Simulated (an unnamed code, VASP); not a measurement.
# InSe in VASP and in the unnamed code

The input INCAR:

```
  ALGO = Normal
  EDIFF = 1E-7
  ENCUT = 520
  GGA = CA
  ISIF = 2
  ISMEAR = 0
  LASPH = True
  LCHARG = False
  LREAL = False
  LWAVE = False
  NBANDS = 69
  NELM = 100
  PREC = Accurate
  SIGMA = 0.03
```

File KPOINTS:

```
k-points
0
Gamma
  10 10 2
```

Contents of POSCAR:

```
InSe
1.0
   -1.9999996503     -3.4641010095      0.0000000000
    1.9999996503     -3.4641010095      0.0000000000
    0.0000000000      0.0000000000     24.9500100000
In Se
6 6
Direct
    0.0000000000      0.0000000000      0.0000000000
    0.3333333333      0.3333333333      0.3333333333
    0.6666666667      0.6666666667      0.6666666667
    1.0000000000      1.0000000000      0.1122000000
    0.3333333333      0.3333333333      0.4455333333
    0.6666666667      0.6666666667      0.7788666667
    1.0000000000      1.0000000000      0.6155000000
    0.3333333333      0.3333333333      0.9488333333
    0.6666666667      0.6666666667      0.2821666667
    1.0000000000      1.0000000000      0.8300000000
    0.3333333333      0.3333333333      0.1633333333
    0.6666666667      0.6666666667      0.4966666667
```

Input for the unnamed code:

```yaml
crystal:
  lattice:
    - [-1.9999996503, -3.4641010095, 0.0]
    - [1.9999996503, -3.4641010095, 0.0]
    - [0.0, 0.0, 24.95001]
  atoms:
    - { symbol: In, position: [0.0, 0.0, 0.0] }
    - { symbol: In, position: [0.3333333333, 0.3333333333, 0.3333333333] }
    - { symbol: In, position: [0.6666666667, 0.6666666667, 0.6666666667] }
    - { symbol: In, position: [1.0, 1.0, 0.1122] }
    - { symbol: In, position: [0.3333333333, 0.3333333333, 0.4455333333] }
    - { symbol: In, position: [0.6666666667, 0.6666666667, 0.7788666667] }
    - { symbol: Se, position: [1.0, 1.0, 0.6155] }
    - { symbol: Se, position: [0.3333333333, 0.3333333333, 0.9488333333] }
    - { symbol: Se, position: [0.6666666667, 0.6666666667, 0.2821666667] }
    - { symbol: Se, position: [1.0, 1.0, 0.83] }
    - { symbol: Se, position: [0.3333333333, 0.3333333333, 0.1633333333] }
    - { symbol: Se, position: [0.6666666667, 0.6666666667, 0.4966666667] }
basis:
  ecutwfc: 420
kpoints:
  mp_grid: { grid: [10, 10, 2] }
hamiltonian:
  xc: lda
scf:
  occupations: { method: gaussian, width: 0.03 }
output:
  forces: true
  stress: true
  eigenvalues: true
```

Alike in both runs: task single point; functional LDA; k mesh 10 × 10 × 2; occupations gaussian, width 0.03 eV; no spin polarisation.

|  | VASP | unnamed code |
| --- | --- | --- |
| version | VASP 6.6.1 | unnamed code |
| potentials or method | VASP PAW LDA potentials, release 64 (In_d, Se) | scalar-relativistic, plane waves, PAW |
| plane-wave cutoff (eV) | 520 | 420 |
| valence electrons in the cell | 114 | 174 |

The unnamed code gave:

```
gap on the k mesh at the Fermi level (eV)                     : 0.18
least direct gap on the mesh (eV)                             : 0.18
pressure (GPa)                                                : -1.4
traceless stress, the component that is largest in VASP (GPa) : -0.54
rms of the force components (eV/Å)                            : 0.068
```

Problem. What did VASP give for the same quantities?

Solution. gap on the k mesh at the Fermi level (eV): 0.19; least direct gap on the mesh (eV): 0.19; pressure (GPa): -1.3; traceless stress, the component that is largest in VASP (GPa): -0.53; rms of the force components (eV/Å): 0.064.

LDA's correlation is that of Perdew and Zunger in VASP and of Perdew and Wang (1992) in the unnamed code. Atom by atom the forces differ by 0.012 eV/Å (rms over components). VASP's potentials hold 114 valence electrons a cell and the unnamed code's 174, so a difference there can come from the potentials and not from the codes.

How long it took:

- unnamed code: 34 s of wall time on 2 threads of an Intel Xeon Platinum 8259CL (Skylake/Cascade Lake), started by `dft run input.yaml --threads 2 --pin off --max-ram 5120MiB --backend cpu --events-out ev --progress --plain --runs-dir out`.

Each run was timed once on a host shared with other jobs, which can slow it. A run may also have computed things that aren't shown. The unnamed code was a development build. These times show the scale of the cost.
